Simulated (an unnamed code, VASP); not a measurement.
**TaAs in VASP and in the unnamed code**

```
CELL_PARAMETERS angstrom
-1.70249 1.70249 5.75543
1.70249 -1.70249 5.75543
1.70249 1.70249 -5.75543
ATOMIC_POSITIONS crystal
Ta 0.50030 0.00030 0.50000
Ta 0.75030 0.75030 0.00000
As 0.08230 0.58230 0.50000
As 0.33230 0.33230 0.00000
```

Alike in both runs: task electric field gradients; functional LDA; k mesh 16 × 16 × 16; occupations gaussian, width 0.05 eV; no spin polarisation.

|  | VASP | unnamed code |
| --- | --- | --- |
| version | VASP 6.6.1 | unnamed code |
| potentials or method | VASP PAW LDA potentials, release 64 (Ta_pv, As) | scalar-relativistic, plane waves, PAW |
| plane-wave cutoff (eV) | 520 | 420 |
| valence electrons in the cell | 32 | 56 |

```csv
,VASP,unnamed code,unnamed code less VASP
gap on the k mesh at the Fermi level (eV),none,none,-
pressure (GPa),1.2,0.0,-1.17
"traceless stress, the component that is largest in VASP (GPa)",-0.14,0.01,+0.142
rms of the force components (eV/Å),0.005,0.001,-0.0034
size of Vzz on the site where it differs most (V/Å²),21.8,36.6,+14.84
```

LDA's correlation is that of Perdew and Zunger in VASP and of Perdew and Wang (1992) in the unnamed code. Atom by atom the forces differ by 0.003 eV/Å (rms over components). A gap of «none» marks a metal or a gap that the smearing closes. One of these differences is far larger than is usual between the two programs; its cause wasn't traced. VASP's potentials hold 32 valence electrons a cell and the unnamed code's 56, so a difference there can come from the potentials and not from the codes.

Spin-orbit coupling is off throughout.

Cost of the runs:

|  | VASP | unnamed code |
| --- | --- | --- |
| wall time | not given | 56 s |
| run on | 1 core | 2 threads |
| processor | Intel Xeon Platinum 8488C (Sapphire Rapids) | Intel Xeon Platinum 8259CL (Skylake/Cascade Lake) |
| launch command | `mpirun -np 1 vasp_std > vasp.out` | `dft run input.yaml --threads 2 --pin off --max-ram 5120MiB --backend cpu --events-out ev --progress --plain --runs-dir out` |

Each run was timed once on a shared host, so it is rough. A run may also have computed things that aren't shown. The unnamed code was a development build. These times show the scale of the cost.
